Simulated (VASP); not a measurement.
Set up this calculation in VASP 6.6.1, as the native input.

```
Task                   : single point
Functional             : LDA
Potentials or basis    : VASP PAW LDA potentials, release 64 (Mn_pv, O)
Cutoff                 : 520 eV
k mesh                 : 11 × 11 × 6
Occupations            : fermi-dirac, width 0.03 eV
Spin                   : no spin polarisation
Dipole correction      : no
Further INCAR settings : ALGO = Normal; EDIFF = 1e-06; NBANDS = 20
```

The structure of MnO2 lies in POSCAR:

```
MnO2
1.0
    2.8565781804      0.0000000000      0.0000000000
   -1.4282890902      2.4738692722      0.0000000000
    0.0000000000      0.0000000000      4.6013740589
Mn O
1 2
Direct
    0.0000000000      0.0000000000      0.5000000000
    0.6666666667      0.3333333333      0.2937074300
    0.3333333333      0.6666666667      0.7062925700
```

One way to write it, as run:

INCAR

```
SYSTEM = MnO2
PREC = Accurate
ENCUT = 520
EDIFF = 1E-6
ISMEAR = -1
SIGMA = 0.03
LREAL = .False.
LASPH = .True.
NELM = 80
ALGO = Normal
ISIF = 2
LWAVE = .False.
LCHARG = .False.
GGA = CA
NBANDS = 20
```

KPOINTS

```
regular mesh
0
Gamma
  11 11 6
  0 0 0
```

Potentials or basis: VASP PAW LDA potentials, release 64 (Mn_pv, O).

The run is started by

```sh
$ cat potpaw_LDA.64/Mn_pv/POTCAR potpaw_LDA.64/O/POTCAR > POTCAR
$ mpirun -np 1 vasp_std > vasp.out
```

It gave:

```json
{
  "Pressure": "-17.3 GPa",
  "Largest force": "0.842 eV/Å",
  "Band gap on the k mesh": "zero (an odd number of electrons rules out a gap without spin polarisation)"
}
```

Caveat: the cell stands under tension; an odd number of electrons without spin polarisation forces a metal; a magnetic or distorted state may lie lower; the run has no spin polarisation; semilocal functionals often make such compounds metallic where correlation or magnetic order opens a gap, which also shifts bond lengths.

Run time: 46 s on 1 thread of AMD EPYC 7R13 Processor (Zen 3) (shared host), peak memory 0.14 GiB.
